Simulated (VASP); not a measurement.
# FeO in VASP: relaxation of cell and atoms with PBE+D3(BJ)

Aim: the relaxation of cell and atoms of FeO with PBE+D3(BJ).

All numbers are computed with VASP 6.6.1; they aren't measurements. Logs are shortened: lines on timing, memory, paths and dates and some standing lists are left out, and cuts for length are marked.

**1. The cell of the first run**

The typed cell holds 2 atoms: a = 3.047 Å, b = 3.047 Å, c = 3.047 Å, α = 59.99°, β = 59.99°, γ = 59.99°.

**2. Relaxation of cell and atoms, PBE+D3(BJ), collinear spin, ferromagnetic start**

INCAR

```
  PREC = Accurate
  ENCUT = 600
  EDIFF = 1E-7
  ISMEAR = 0
  SIGMA = 0.1
  LREAL = False
  LASPH = True
  NELM = 200
  ALGO = Normal
  ISIF = 3
  LWAVE = False
  LCHARG = False
  ISPIN = 2
  MAGMOM = 3.79 0.35
  LORBIT = 11
  LMAXMIX = 4
  GGA = PE
  IVDW = 12
  IBRION = 2
  NSW = 70
  EDIFFG = -0.005
  GGA_COMPAT = False
  NELMIN = 4
  KPAR = 4
```

KPOINTS

```
Automatic mesh
0
Gamma
  18 18 18
```

POSCAR

```
FeO
1.0
    1.5232353783      0.8794403557      2.4880041989
   -1.5232353783      0.8794403557      2.4880041989
    0.0000000000     -1.7588807113      2.4880041989
Fe O
1 1
Direct
    0.0000000000      0.0000000000      0.0000000000
    0.5000000000      0.5000000000      0.5000000000
```

Potentials or basis: VASP PAW PBE potentials, release 64 (Fe, O).

The run is started by

```
$ cat potpaw_PBE.64/Fe/POTCAR potpaw_PBE.64/O/POTCAR > POTCAR
$ mpirun -np 4 vasp_std > vasp.out
```

OUTCAR:

```text
PREC = Accurate
   ENCUT = 600
   EDIFF = 1E-7
   ISMEAR = 0
   LREAL = False
   LASPH = True
   NELM = 200
   ISIF = 3
   ISPIN = 2
   LORBIT = 11
   GGA = PE
   IVDW = 12
   IBRION = 2
   NSW = 70
   EDIFFG = -0.005
   NELMIN = 4
 IVDW          = 12

 ion  position               nearest neighbor table
   1  0.000  0.000  0.000-   2 2.15   2 2.15   2 2.15   2 2.15   2 2.15   2 2.15
   2  0.500  0.500  0.500-   1 2.15   1 2.15   1 2.15   1 2.15   1 2.15   1 2.15

  LATTYP: Found a trigonal (rhomboedric) cell.
 ALAT       =     3.0469371918
 COS(alpha) =     0.5001530716

  Lattice vectors:

 A1 = (   1.5232353783,   0.8794403557,   2.4880041989)
 A2 = (  -1.5232353783,   0.8794403557,   2.4880041989)
 A3 = (   0.0000000000,  -1.7588807113,   2.4880041989)

Analysis of symmetry for initial positions (statically):
=====================================================================
 Subroutine PRICEL returns:
 Original cell was already a primitive cell.

 Routine SETGRP: Setting up the symmetry group for a
 trigonal (rhombohedral) supercell.

 Subroutine GETGRP returns: Found 12 space group operations
 (whereof 12 operations were pure point group operations)
 out of a pool of 12 trial point group operations.

The static configuration has the point symmetry D_3d.

Analysis of symmetry for dynamics (positions and initial velocities):
=====================================================================
 Subroutine PRICEL returns:
 Original cell was already a primitive cell.

 Routine SETGRP: Setting up the symmetry group for a
 trigonal (rhombohedral) supercell.

 Subroutine GETGRP returns: Found 12 space group operations
 (whereof 12 operations were pure point group operations)
 out of a pool of 12 trial point group operations.

The dynamic configuration has the point symmetry D_3d.

Analysis of structural, dynamic, and magnetic symmetry:
=====================================================================
 Subroutine PRICEL returns:
 Original cell was already a primitive cell.

 Routine SETGRP: Setting up the symmetry group for a
 trigonal (rhombohedral) supercell.

 Subroutine GETGRP returns: Found 12 space group operations
 (whereof 12 operations were pure point group operations)
 out of a pool of 12 trial point group operations.

The overall configuration has the point symmetry D_3d.

 Subroutine INISYM returns: Found 12 space group operations
 (whereof 12 operations are pure point group operations),
 and found     1 'primitive' translations

----------------------------------------------------------------------------------------

                                     Primitive cell

  volume of cell :      19.9975

  direct lattice vectors                    reciprocal lattice vectors
     1.523235378  0.879440356  2.488004199     0.328248679  0.189514463  0.133976194
    -1.523235378  0.879440356  2.488004199    -0.328248679  0.189514463  0.133976194
     0.000000000 -1.758880711  2.488004199     0.000000000 -0.379028926  0.133976194

  length of vectors
     3.046937192  3.046937192  3.046937192     0.402010631  0.402010631  0.402010631

  position of ions in fractional coordinates (direct lattice)
     0.000000000  0.000000000  0.000000000
     0.500000000  0.500000000  0.500000000

  ion indices of the primitive-cell ions
   primitive index   ion index
                 1           1
                 2           2

----------------------------------------------------------------------------------------

 KPOINTS: Automatic mesh

Automatic generation of k-mesh.
 Grid dimensions read from file:
 generate k-points for:   18   18   18

 Generating k-lattice:

  Cartesian coordinates                     Fractional coordinates (reciprocal lattice)
     0.018236038  0.010528581  0.007443122     0.055555556 -0.000000000 -0.000000000
    -0.018236038  0.010528581  0.007443122    -0.000000000  0.055555556 -0.000000000
     0.000000000 -0.021057163  0.007443122     0.000000000  0.000000000  0.055555556

  Length of vectors
     0.022333924  0.022333924  0.022333924

  Shift w.r.t. Gamma in fractional coordinates (k-lattice)
     0.000000000  0.000000000  0.000000000

 Subroutine IBZKPT returns following result:
 ===========================================

 Found    580 irreducible k-points:

 Following reciprocal coordinates:
            Coordinates               Weight
  0.000000  0.000000  0.000000      1.000000
  0.055556  0.000000  0.000000      6.000000
  0.111111  0.000000  0.000000      6.000000
  0.166667  0.000000 -0.000000      6.000000
  0.222222  0.000000 -0.000000      6.000000
  0.277778  0.000000 -0.000000      6.000000
[... 16 lines left out ...]
 -0.277778  0.055556  0.000000     12.000000
 -0.222222  0.055556  0.000000     12.000000
 [... further k-points ...]
   k-points           NKPTS =    580   k-points in BZ     NKDIM =    580   number of bands    NBANDS=     13
   number of dos      NEDOS =    301   number of ions     NIONS =      2
   total plane-waves  NPLWV =  13824
   dimension x,y,z NGX =    24 NGY =   24 NGZ =   24
   dimension x,y,z NGXF=    48 NGYF=   48 NGZF=   48
   ions per type =               1   1
   NGX,Y,Z   is equivalent  to a cutoff of  13.09, 13.09, 13.09 a.u.
   NGXF,Y,Z  is equivalent  to a cutoff of  26.19, 26.19, 26.19 a.u.
 SYSTEM =  unknown system
   PREC   = accura    normal or accurate (medium, high low for compatibility)
   ISTART =      0    job   : 0-new  1-cont  2-samecut
   ICHARG =      2    charge: 1-file 2-atom 10-const
   ISPIN  =      2    spin polarized calculation?
   LNONCOLLINEAR =      F non collinear calculations
   LSORBIT =      F    spin-orbit coupling
   LASPH  =      T    aspherical Exc in radial PAW
   ENCUT  =  600.0 eV  44.10 Ry    6.64 a.u.   6.09  6.09  6.09*2*pi/ulx,y,z
   NELM   =    200;   NELMIN=  4; NELMDL= -5     # of ELM steps
   EDIFF  = 0.1E-06   stopping-criterion for ELM
   LREAL  =      F    real-space projection
   EDIFFG = -.5E-02   stopping-criterion for IOM
   NSW    =     70    number of steps for IOM
   IBRION =      2    ionic relax: 0-MD 1-quasi-New 2-CG
   NFREE  =      1    steps in history (QN), initial steepest desc. (CG)
   ISIF   =      3    stress and relaxation
   ISYM   =      2    0-nonsym 1-usesym 2-fastsym
   POTIM  = 0.5000    time-step for ionic-motion
   TEBEG  =    0.0;   TEEND  =   0.0 temperature during run
   PSTRESS=    0.0 pullay stress
   NELECT =      14.0000    total number of electrons
   NUPDOWN=      -1.0000    fix difference up-down
   EMIN   =  10.00;   EMAX   =-10.00  energy-range for DOS
   EFERMI =   0.00;   METHOD = LEGACY
   ISMEAR =     0;   SIGMA  =   0.10  broadening in eV -4-tet -1-fermi 0-gaus
   EFERMI_NEDOS =   21; number of points for ismear=-14 and -15
   IALGO  =     38    algorithm
   IMIX   =      4    mixing-type and parameters
     AMIX     =   0.40;   BMIX     =  1.00
     AMIX_MAG =   1.60;   BMIX_MAG =  1.00
  volume/ion in A,a.u.               =      10.00        67.47
  Fermi-wavevector in a.u.,A,eV,Ry     =   1.453647  2.746994 28.750325  2.113089
  Thomas-Fermi vector in A             =   2.570889
   LORBIT       =     11    0 simple, 1 ext, 2 COOP (PROOUT), +10 PAW based schemes
   GGA     = PE    functional components
   LHFCALC =     F    Hartree Fock is set to
   AEXX    =    0.0000 exact exchange contribution
   IVDW    =    12    specifies the selected vdW correction
   LEPSILON=     F    determine dielectric tensor
   LRPA    =     F    only Hartree local field effects (RPA)
 conjugate gradient relaxation of ions
 spin polarized calculation
 Gauss-broadening in eV      SIGMA  =   0.10
  energy-cutoff  :      600.00
  volume of cell :       20.00
 maximum number of plane-waves:       692
   NGX = 13   NGY = 13   NGZ = 13

--------------------------------------- Ionic step        1  -------------------------------------------

 number of electron      13.9999998 magnetization       4.0000917

 Free energy of the ion-electron system (eV)
  ---------------------------------------------------
  ext. energy  EPLUGINS =         0.00000000
  ---------------------------------------------------
  free energy    TOTEN  =       -14.93625465 eV

  energy without entropy =      -14.92966285  energy(sigma->0) =      -14.93295875

------------------------ aborting loop because EDIFF is reached ----------------------------------------

 Edisp (eV)   -0.39868

 E8    (eV) :    -0.1530

  FORCE on cell =-STRESS in cart. coord.  units (eV):
  Direction    XX          YY          ZZ          XY          YZ          ZX
  --------------------------------------------------------------------------------------
  -------------------------------------------------------------------------------------
  Total      -0.42058    -0.42058    -0.42270     0.00000    -0.00000     0.00000
  in kB     -33.69616   -33.69616   -33.86635     0.00000    -0.00000     0.00000
  external pressure =      -33.75 kB  Pullay stress =        0.00 kB
[... 61 lines left out ...]
  energy  without entropy=      -15.3306183360  energy(sigma->0) =      -15.33374232

--------------------------------------- Ionic step        3  -------------------------------------------

 number of electron      13.9999997 magnetization       4.0000001

 Free energy of the ion-electron system (eV)
  ---------------------------------------------------
  ext. energy  EPLUGINS =         0.00000000
  ---------------------------------------------------
  free energy    TOTEN  =       -14.93261088 eV

  energy without entropy =      -14.92622543  energy(sigma->0) =      -14.92941815

 E-fermi :   6.4122     XC(G=0): -12.2718

 val. band max:        6.4101053684   @ k =  -0.2222   0.0556   0.0000
 cond. band min:       6.4133538909   @ k =  -0.2222   0.1667  -0.0000
 fundamental gap:      0.0032485225
 Fermi energy:         6.4122276174

 spin component 1

 k-point     1 :       0.0000    0.0000    0.0000
  band No.  band energies     occupation
      1     -14.4689      1.00000
      2       2.5189      1.00000
      3       2.5198      1.00000
      4       2.5198      1.00000
      5       2.5469      1.00000
      6       2.5481      1.00000
      7       2.5481      1.00000
      8       2.7324      1.00000
      9       2.7324      1.00000
     10       6.6140      0.00216
     11      21.9519      0.00000
     12      23.6099      0.00000
     13      23.6152      0.00000
[... 353 lines left out ...]
 k-point    24 :      -0.2222    0.0556    0.0000
  band No.  band energies     occupation
      1     -13.9225      1.00000
      2      -0.5177      1.00000
      3       0.4360      1.00000
      4       0.6950      1.00000
      5       2.8553      1.00000
      6       2.9666      1.00000
      7       3.3600      1.00000
      8       4.5770      1.00000
      9       5.2045      1.00000
     10       9.3135      0.00000
     11      17.3156      0.00000
     12      20.7430      0.00000
     13      21.7001      0.00000

 [... further k-points ...]

 spin component 2

 k-point     1 :       0.0000    0.0000    0.0000
  band No.  band energies     occupation
      1     -13.9291      1.00000
      2       3.1143      1.00000
      3       3.1156      1.00000
      4       3.1156      1.00000
      5       5.6520      1.00000
      6       5.6531      1.00000
      7       5.6531      1.00000
      8       6.5992      0.00410
      9       6.5992      0.00410
     10       7.4194      0.00000
     11      21.9046      0.00000
     12      24.5118      0.00000
     13      24.5168      0.00000
[... 401 lines left out ...]
  FREE ENERGIE OF THE ION-ELECTRON SYSTEM (eV)
  ---------------------------------------------------
  free  energy   TOTEN  =       -15.3387836365 eV

  energy  without entropy=      -15.3323981784  energy(sigma->0) =      -15.33559091

 reached required accuracy - stopping structural energy minimisation

 total charge

# of ion       s       p       d       tot
------------------------------------------
    1        0.293   0.372   6.100   6.764
    2        1.553   3.450   0.000   5.003
--------------------------------------------------
tot          1.846   3.822   6.100  11.767

 magnetization (x)

# of ion       s       p       d       tot
------------------------------------------
    1        0.027   0.022   3.567   3.616
    2        0.031   0.275   0.000   0.305
--------------------------------------------------
tot          0.058   0.296   3.567   3.921
```

Run time: 1.7 min. Hardware: 4 MPI ranks of Oxide Virtual Turin-like, shared host; peak memory 0.39 GiB.

What came out:

* Free energy: -15.3388 eV
* Relaxed volume: 9.82 Å³/atom
* Relaxed cell: a = 3.029 Å, b = 3.029 Å, c = 3.029 Å, α = 59.99°, β = 59.99°, γ = 59.99°
* Space group after relaxing (to 0.1 Å): Fm-3m (No. 225)
* Energy gained by relaxing: 1.9 meV/atom
* Ionic steps: 3
* Pressure after relaxing: 0.0 GPa
* Band gap on the k mesh: zero (filled and empty bands overlap)
* Net moment: 4.00 μB per cell
* Site moments: Fe +3.62; O +0.30 μB
* Valence electrons inside the program's atomic spheres: Fe 6.76; O 5.00
* Dispersion energy per atom: -0.203 eV

Step by step:
```
step  energy change (eV)  largest force (eV/Å)  pressure (GPa)  volume (Å³)
   1              0.0000                0.0000           -3.38        20.00
   2             -0.0019                0.0000            2.53        19.39
   3             -0.0038                0.0000            0.01        19.64
```

Final structure:
```cif
data_structure
_symmetry_space_group_name_H-M 'P 1'
_symmetry_Int_Tables_number 1
_cell_length_a 3.0286
_cell_length_b 3.0286
_cell_length_c 3.0286
_cell_angle_alpha 59.991
_cell_angle_beta 59.991
_cell_angle_gamma 59.991
_cell_volume 19.64
loop_
_atom_site_label
_atom_site_type_symbol
_atom_site_fract_x
_atom_site_fract_y
_atom_site_fract_z
_atom_site_occupancy
Fe1 Fe 0.00000 0.00000 0.00000 1
O1 O 0.50000 0.50000 0.50000 1
```

Caveat: a cell with one magnetic atom can't hold antiferromagnetic order, which such compounds often take; semilocal functionals often make such compounds metallic where correlation or magnetic order opens a gap, which also shifts bond lengths.
